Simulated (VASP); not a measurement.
Here is a VASP 6.6.1 calculation.

The input INCAR:

```
ALGO = Normal ; EDIFF = 1E-6
ENCUT = 500 ; GGA = PS
GGA_COMPAT = F ; ISIF = 2
ISMEAR = -1 ; LASPH = T
LCHARG = T ; LELF = T
LREAL = F ; LVHAR = T
LWAVE = F ; NBANDS = 51
NELM = 120 ; PREC = Accurate
SIGMA = 0.03
```

File KPOINTS:

```
k-points
0
Gamma
  4 4 4
```

POSCAR

```
Sb2Pd2Pt
1.0
    5.3111532866      0.0002523356     -0.0083558760
   -0.0001429811      6.5272528526     -0.0042337907
   -2.6458681234     -3.2604376577      5.4528508342
Sb Pd Pt
4 4 2
Direct
    0.8456260837      0.5888633582      0.6912164551
    0.1543739163      0.4111366418      0.3087835449
    0.6543656537      0.8976530123      0.3087797751
    0.3456343463      0.1023469877      0.6912202249
    0.3958229209      0.7603475677      0.7916280048
    0.8958334272      1.0312621474      0.7916164884
    0.6041770791      0.2396524323      0.2083719952
    0.1041665728     -0.0312621474      0.2083835116
    0.2500033116      0.5000278694      0.0000052455
    0.7499966884      0.4999721306      0.9999947545
```

Potentials or basis: VASP PAW PBE potentials, release 64 (Sb, Pd, Pt).

The run is started by

```sh
$ cat potpaw_PBE.64/Sb/POTCAR potpaw_PBE.64/Pd/POTCAR potpaw_PBE.64/Pt/POTCAR > POTCAR
$ mpirun -np 1 vasp_std > vasp.out
```

Estimate the largest force.

0.016 eV/Å.

What does it give for the pressure?

-0.2 GPa.

Estimate the band gap on the k mesh.

zero (bands 40 and 41 overlap by 1.34 eV).

Forces in eV/Å, atoms in the order of the input:
```
Sb  -0.001  0.008 -0.013
Sb   0.001 -0.008  0.013
Sb   0.001  0.009  0.013
Sb  -0.001 -0.009 -0.013
Pd  -0.001  0.007 -0.011
Pd  -0.001 -0.007 -0.011
Pd   0.001 -0.007  0.011
Pd   0.001  0.007  0.011
Pt  -0.001 -0.001  0.000
Pt   0.001  0.001  0.000
```

Caveat: the PAW data sets were made with another functional, which shifts forces and pressure a little; spin-orbit coupling is left out, which moves the levels of the heavy elements.

Cost: the PBEsol single point behind this (10 atoms in its input) took 5.4 min of wall time on one MPI rank of Intel Xeon (Emerald Rapids). The host was shared with other jobs, which can slow a run.
